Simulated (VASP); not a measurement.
# BaSr3 (Fm-3m) in VASP: single point with LDA

Aim: the single point of BaSr3 with LDA.

Everything below comes from runs of VASP 6.6.1. Logs are shortened: lines on timing, memory, paths and dates and some standing lists are left out, and cuts for length are marked.

### 1 The cell of the first run

Symmetry: Fm-3m, No. 225, cubic system. Conventional cell: a = 9.750 Å, b = 9.750 Å, c = 9.750 Å, α = 90.00°, β = 90.00°, γ = 90.00°. Ba (site symmetry m-3m) has 14 Sr at 4.22 to 4.88 Å within 5.5 Å. Within 5.5 Å of Sr (site symmetry -43m) lie 4 Ba at 4.22 Å and 10 Sr at 4.22 to 4.88 Å. Within 5.5 Å of Sr (site symmetry m-3m) lie 8 Sr at 4.22 Å and 6 Ba at 4.88 Å.

### 2 Single point, LDA

POSCAR reads:

```
BaSr3
1.0
    0.0000000000      4.8750287800      4.8750287800
    4.8750287800      0.0000000000      4.8750287800
    4.8750287800      4.8750287800      0.0000000000
Ba Sr
1 3
Direct
    0.0000000000      0.0000000000      0.0000000000
    0.2500000000      0.2500000000      0.2500000000
    0.7500000000      0.7500000000      0.7500000000
    0.5000000000      0.5000000000      0.5000000000
```

INCAR.step1 reads:

```
SYSTEM = BaSr3
PREC = Accurate ; ENCUT = 400
EDIFF = 1E-6 ; ISMEAR = 1
SIGMA = 0.1 ; LREAL = .FALSE.
LASPH = .TRUE. ; NELM = 120
ALGO = Normal ; ISIF = 2
LWAVE = .FALSE. ; LCHARG = .TRUE.
NBANDS = 28 ; GGA_COMPAT = .FALSE.
NEDOS = 2001 ; LORBIT = 11
```

KPOINTS.step1 reads:

```
Automatic mesh
0
G
  4 4 4
  0 0 0
```

INCAR.step2 reads:

```
SYSTEM = BaSr3
PREC = Accurate ; ENCUT = 400
EDIFF = 1E-6 ; ISMEAR = -5
SIGMA = 0.1 ; LREAL = .FALSE.
LASPH = .TRUE. ; NELM = 120
ALGO = Normal ; ISIF = 2
LWAVE = .FALSE. ; LCHARG = .FALSE.
LORBIT = 10 ; NBANDS = 28
NEDOS = 2001 ; ICHARG = 11
GGA_COMPAT = .FALSE.
```

KPOINTS.step2 reads:

```
Automatic mesh
0
G
  6 6 6
  0 0 0
```

Potentials or basis: VASP PAW LDA potentials, release 64 (Ba_sv, Sr_sv).

The run is started by

```bash
$ cat potpaw_LDA.64/Ba_sv/POTCAR potpaw_LDA.64/Sr_sv/POTCAR > POTCAR
$ cp INCAR.step1 INCAR
$ cp KPOINTS.step1 KPOINTS
$ mpirun -np 1 vasp_std > vasp.out
$ cp INCAR.step2 INCAR
$ cp KPOINTS.step2 KPOINTS
$ mpirun -np 1 vasp_std > vasp.out
```

OUTCAR:

```text
SYSTEM = BaSr3
   PREC = Accurate
   ENCUT = 400
   EDIFF = 1E-6
   ISMEAR = -5
   LREAL = .FALSE.
   LASPH = .TRUE.
   NELM = 120
   ISIF = 2
   LORBIT = 10
   ICHARG = 11

 ion  position               nearest neighbor table
   1  0.000  0.000  0.000-   3 4.22   3 4.22   3 4.22   2 4.22   3 4.22   2 4.22   2 4.22   2 4.22
                             4 4.88   4 4.88   4 4.88   4 4.88   4 4.88   4 4.88
   2  0.250  0.250  0.250-   1 4.22   1 4.22   1 4.22   1 4.22   4 4.22   4 4.22   4 4.22   4 4.22
                             3 4.88   3 4.88   3 4.88   3 4.88   3 4.88   3 4.88
   3  0.750  0.750  0.750-   4 4.22   4 4.22   4 4.22   1 4.22   4 4.22   1 4.22   1 4.22   1 4.22
                             2 4.88   2 4.88   2 4.88   2 4.88   2 4.88   2 4.88
   4  0.500  0.500  0.500-   2 4.22   2 4.22   2 4.22   2 4.22   3 4.22   3 4.22   3 4.22   3 4.22
                             1 4.88   1 4.88   1 4.88   1 4.88   1 4.88   1 4.88

  LATTYP: Found a face centered cubic cell.
 ALAT       =     9.7500575600

  Lattice vectors:

 A1 = (   0.0000000000,   4.8750287800,   4.8750287800)
 A2 = (   4.8750287800,   0.0000000000,   4.8750287800)
 A3 = (   4.8750287800,   4.8750287800,   0.0000000000)

Analysis of symmetry for initial positions (statically):
=====================================================================
 Subroutine PRICEL returns:
 Original cell was already a primitive cell.

 Routine SETGRP: Setting up the symmetry group for a
 face centered cubic supercell.

 Subroutine GETGRP returns: Found 48 space group operations
 (whereof 48 operations were pure point group operations)
 out of a pool of 48 trial point group operations.

The static configuration has the point symmetry O_h .

Analysis of symmetry for dynamics (positions and initial velocities):
=====================================================================
 Subroutine PRICEL returns:
 Original cell was already a primitive cell.

 Routine SETGRP: Setting up the symmetry group for a
 face centered cubic supercell.

 Subroutine GETGRP returns: Found 48 space group operations
 (whereof 48 operations were pure point group operations)
 out of a pool of 48 trial point group operations.

The dynamic configuration has the point symmetry O_h .

 Subroutine INISYM returns: Found 48 space group operations
 (whereof 48 operations are pure point group operations),
 and found     1 'primitive' translations

----------------------------------------------------------------------------------------

                                     Primitive cell

  volume of cell :     231.7189

  direct lattice vectors                    reciprocal lattice vectors
     0.000000000  4.875028780  4.875028780    -0.102563497  0.102563497  0.102563497
     4.875028780  0.000000000  4.875028780     0.102563497 -0.102563497  0.102563497
     4.875028780  4.875028780  0.000000000     0.102563497  0.102563497 -0.102563497

  length of vectors
     6.894331818  6.894331818  6.894331818     0.177645188  0.177645188  0.177645188

  position of ions in fractional coordinates (direct lattice)
     0.000000000  0.000000000  0.000000000
     0.250000000  0.250000000  0.250000000
     0.750000000  0.750000000  0.750000000
     0.500000000  0.500000000  0.500000000

  ion indices of the primitive-cell ions
   primitive index   ion index
                 1           1
                 2           2
                 3           3
                 4           4

----------------------------------------------------------------------------------------

 KPOINTS: Automatic mesh

Automatic generation of k-mesh.
 Grid dimensions read from file:
 generate k-points for:    6    6    6

 Generating k-lattice:

  Cartesian coordinates                     Fractional coordinates (reciprocal lattice)
    -0.017093916  0.017093916  0.017093916     0.166666667  0.000000000  0.000000000
     0.017093916 -0.017093916  0.017093916     0.000000000  0.166666667  0.000000000
     0.017093916  0.017093916 -0.017093916     0.000000000  0.000000000  0.166666667

  Length of vectors
     0.029607531  0.029607531  0.029607531

  Shift w.r.t. Gamma in fractional coordinates (k-lattice)
     0.000000000  0.000000000  0.000000000

 TETIRR: Found     35 inequivalent tetrahedra from     1296

 Subroutine IBZKPT returns following result:
 ===========================================

 Found     16 irreducible k-points:

 Following reciprocal coordinates:
            Coordinates               Weight
  0.000000  0.000000  0.000000      1.000000
  0.166667  0.000000  0.000000      8.000000
  0.333333  0.000000  0.000000      8.000000
  0.500000  0.000000  0.000000      4.000000
  0.166667  0.166667  0.000000      6.000000
  0.333333  0.166667  0.000000     24.000000
[... 8 lines left out ...]
 -0.333333  0.333333  0.166667     24.000000
 -0.333333  0.500000  0.166667     12.000000
   k-points           NKPTS =     16   k-points in BZ     NKDIM =     16   number of bands    NBANDS=     28
   number of dos      NEDOS =   2001   number of ions     NIONS =      4
   total plane-waves  NPLWV = 110592
   dimension x,y,z NGX =    48 NGY =   48 NGZ =   48
   dimension x,y,z NGXF=    96 NGYF=   96 NGZF=   96
   ions per type =               1   3
   NGX,Y,Z   is equivalent  to a cutoff of  11.57, 11.57, 11.57 a.u.
   NGXF,Y,Z  is equivalent  to a cutoff of  23.15, 23.15, 23.15 a.u.
 SYSTEM =  BaSr3
   PREC   = accura    normal or accurate (medium, high low for compatibility)
   ISTART =      0    job   : 0-new  1-cont  2-samecut
   ICHARG =     11    charge: 1-file 2-atom 10-const
   ISPIN  =      1    spin polarized calculation?
   LNONCOLLINEAR =      F non collinear calculations
   LSORBIT =      F    spin-orbit coupling
   LASPH  =      T    aspherical Exc in radial PAW
   ENCUT  =  400.0 eV  29.40 Ry    5.42 a.u.  11.24 11.24 11.24*2*pi/ulx,y,z
   NELM   =    120;   NELMIN=  2; NELMDL=  0     # of ELM steps
   EDIFF  = 0.1E-05   stopping-criterion for ELM
   LREAL  =      F    real-space projection
   EDIFFG = 0.1E-04   stopping-criterion for IOM
   NSW    =      0    number of steps for IOM
   IBRION =     -1    ionic relax: 0-MD 1-quasi-New 2-CG
   NFREE  =      0    steps in history (QN), initial steepest desc. (CG)
   ISIF   =      2    stress and relaxation
   ISYM   =      2    0-nonsym 1-usesym 2-fastsym
   POTIM  = 0.5000    time-step for ionic-motion
   TEBEG  =    0.0;   TEEND  =   0.0 temperature during run
   PSTRESS=    0.0 pullay stress
   NELECT =      40.0000    total number of electrons
   NUPDOWN=      -1.0000    fix difference up-down
   EMIN   =  10.00;   EMAX   =-10.00  energy-range for DOS
   EFERMI =   0.00;   METHOD = LEGACY
   ISMEAR =    -5;   SIGMA  =   0.10  broadening in eV -4-tet -1-fermi 0-gaus
   EFERMI_NEDOS =   21; number of points for ismear=-14 and -15
   IALGO  =     38    algorithm
   IMIX   =      4    mixing-type and parameters
     AMIX     =   0.40;   BMIX     =  1.00
     AMIX_MAG =   1.60;   BMIX_MAG =  1.00
  volume/ion in A,a.u.               =      57.93       390.93
  Fermi-wavevector in a.u.,A,eV,Ry     =   0.911537  1.722555 11.305077  0.830900
  Thomas-Fermi vector in A             =   2.035828
   LORBIT       =     10    0 simple, 1 ext, 2 COOP (PROOUT), +10 PAW based schemes
   GGA     = CA    functional components
   LHFCALC =     F    Hartree Fock is set to
   AEXX    =    0.0000 exact exchange contribution
   IVDW    =     0    specifies the selected vdW correction
   LEPSILON=     F    determine dielectric tensor
   LRPA    =     F    only Hartree local field effects (RPA)
 non-spin polarized calculation
 Fermi weights with tetrahedron method with Bloechl corrections
  energy-cutoff  :      400.00
  volume of cell :      231.72
 maximum number of plane-waves:      4279
 NGX is ok and might be reduce to    48

 number of electron      40.0000003 magnetization

 Free energy of the ion-electron system (eV)
  ---------------------------------------------------
  ext. energy  EPLUGINS =         0.00000000
  ---------------------------------------------------
  free energy    TOTEN  =        -7.74151330 eV

  energy without entropy =       -7.74151330  energy(sigma->0) =       -7.74151330

 E-fermi :   1.3778     XC(G=0):  -7.5210

 val. band max:        1.5150138744   @ k =   0.0000   0.0000   0.0000
 cond. band min:       1.3660998985   @ k =  -0.1667   0.1667   0.0000
 fundamental gap:     -0.1489139758
 Fermi energy:         1.3778259086

 k-point     1 :       0.0000    0.0000    0.0000
  band No.  band energies     occupation
      1     -35.1283      2.00000
      2     -35.1151      2.00000
      3     -35.1118      2.00000
      4     -27.4245      2.00000
      5     -17.2335      2.00000
      6     -17.2335      2.00000
[... 20 lines left out ...]
     27       3.4939      0.00000
     28       3.4948      0.00000

 k-point     2 :       0.1667    0.0000    0.0000
  band No.  band energies     occupation
      1     -35.1276      2.00000
      2     -35.1152      2.00000
      3     -35.1124      2.00000
      4     -27.4245      2.00000
      5     -17.2378      2.00000
      6     -17.2376      2.00000
[... 20 lines left out ...]
     27       3.3518      0.00000
     28       3.6720      0.00000

 k-point     3 :       0.3333    0.0000    0.0000
  band No.  band energies     occupation
      1     -35.1258      2.00000
      2     -35.1157      2.00000
      3     -35.1137      2.00000
      4     -27.4246      2.00000
      5     -17.2440      2.00000
      6     -17.2440      2.00000
[... 368 lines left out ...]
      3     -35.1156      2.00000
      4     -27.4246      2.00000
      5     -17.2586      2.00000
      6     -17.2415      2.00000
[... 20 lines left out ...]
     27       2.6954      0.00000
     28       2.7534      0.00000

 k-point    16 :      -0.3333    0.5000    0.1667
  band No.  band energies     occupation
      1     -35.1229      2.00000
      2     -35.1163      2.00000
      3     -35.1160      2.00000
      4     -27.4246      2.00000
      5     -17.2624      2.00000
      6     -17.2514      2.00000
[... 20 lines left out ...]
     27       2.9636      0.00000
     28       3.0519      0.00000

------------------------ aborting loop because EDIFF is reached ----------------------------------------

  FORCE on cell =-STRESS in cart. coord.  units (eV):
  Direction    XX          YY          ZZ          XY          YZ          ZX
  --------------------------------------------------------------------------------------
  -------------------------------------------------------------------------------------
  Total       -2.3329457     -2.3329457     -2.3329457      0.0000000     -0.0000000      0.0000000
  in kB      -16.1307170    -16.1307170    -16.1307170      0.0000000     -0.0000000      0.0000000
  external PRESSURE =     -16.1307170 kB  Pullay stress =       0.0000000 kB

 VOLUME and BASIS-vectors are now :
 -----------------------------------------------------------------------------
  energy-cutoff  :      400.00
  volume of cell :      231.72
      direct lattice vectors                 reciprocal lattice vectors
     0.000000000  4.875028780  4.875028780    -0.102563497  0.102563497  0.102563497
     4.875028780  0.000000000  4.875028780     0.102563497 -0.102563497  0.102563497
     4.875028780  4.875028780  0.000000000     0.102563497  0.102563497 -0.102563497

 POSITION                                       TOTAL-FORCE (eV/Angst)
 -----------------------------------------------------------------------------------
      0.00000      0.00000      0.00000        -0.000000      0.000000     -0.000000
      2.43751      2.43751      2.43751        -0.000000     -0.000000     -0.000000
      7.31254      7.31254      7.31254         0.000000      0.000000      0.000000
      4.87503      4.87503      4.87503        -0.000000      0.000000     -0.000000
 -----------------------------------------------------------------------------------
    total drift:                               -0.000000     -0.000000     -0.000000

  FREE ENERGIE OF THE ION-ELECTRON SYSTEM (eV)
  ---------------------------------------------------
  free  energy   TOTEN  =        -7.7415133020 eV

  energy  without entropy=       -7.7415133020  energy(sigma->0) =       -7.74151330

 total charge

# of ion       s       p       d       tot
------------------------------------------
    1        2.069   5.539   0.283   7.891
    2        2.071   5.689   0.136   7.896
    3        2.071   5.689   0.136   7.896
    4        2.065   5.695   0.138   7.897
--------------------------------------------------
tot          8.276  22.612   0.693  31.581
```

Run time: 2.3 min. Hardware: 1 thread of Intel Xeon 8481C, shared host; peak memory 0.26 GiB.

Results:

| Property | Result |
| --- | --- |
| Valence electrons inside the program's atomic spheres | Ba 7.89; Sr 7.90 |

Caveat: spin-orbit coupling is left out, which moves the levels of the heavy elements.
